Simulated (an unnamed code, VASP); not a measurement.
Two plane-wave programs on Be3Nb2P4

```
Be Nb P
1.0
     0.00000    4.55244    5.62526
     2.66373    0.00000    5.62526
     2.66373    4.55244    0.00000
Be Nb P
3 2 4
Cartesian
  1.3319 2.2762 5.6253
  0.0000 0.0000 0.0000
  1.3319 2.2762 0.0000
  2.6637 4.5524 7.2708
  2.6637 4.5524 3.9797
  2.6637 1.5264 4.3765
  2.6637 7.5784 4.3765
  2.6637 7.5784 6.8740
  2.6637 1.5264 6.8740
```

Change from the starting cell: species swapped into the Cs2Pt3Se4 type (Fmmm, No. 69).

Alike in both runs: task relaxation of cell and atoms; functional PBE; k mesh 4 × 4 × 4; occupations gaussian, width 0.1 eV; no spin polarisation.

|  | VASP | unnamed code |
| --- | --- | --- |
| version | VASP 6.6.1 | unnamed code |
| potentials or method | VASP PAW PBE potentials, release 64 (Be, Nb_sv, P), cutoff 600 eV | scalar-relativistic, plane waves, PAW |
| valence electrons in the cell | 52 | 52 |

|  | VASP | unnamed code | unnamed code less VASP |
| --- | --- | --- | --- |
| gap on the k mesh at the Fermi level, each at its own relaxed structure (eV) | none | none | - |
| relaxed volume (Å³/atom) | 12.45 | 12.46 | +0.018 |
| relaxed cell length with the largest relative difference (Å) | 4.715 | 4.722 | +0.0067 |

A gap of «none» marks a metal or a gap that the smearing closes.

The k mesh is coarse, so the values compare programs but aren't converged. Noted on VASP's run: the volume moved by over 15 %.

Cost of the runs:

|  | VASP | unnamed code |
| --- | --- | --- |
| wall time | not given | 15 s |
| run on | 1 core | 1 thread |
| processor | Intel Xeon 6975P-C (Granite Rapids) | AMD EPYC 9R45 (Zen 5) |
| launch command | `mpirun -np 1 vasp_std > vasp.out` | `dft run input.yaml --threads 1 --pin off --max-ram 2560MiB --backend cpu --events-out ev --progress --plain --runs-dir out` |

Each time is that of a single run on a shared host, so it is rough. The unnamed code's time covers its whole relaxation, of 9 steps. The unnamed code was a development build. These times show the scale of the cost.
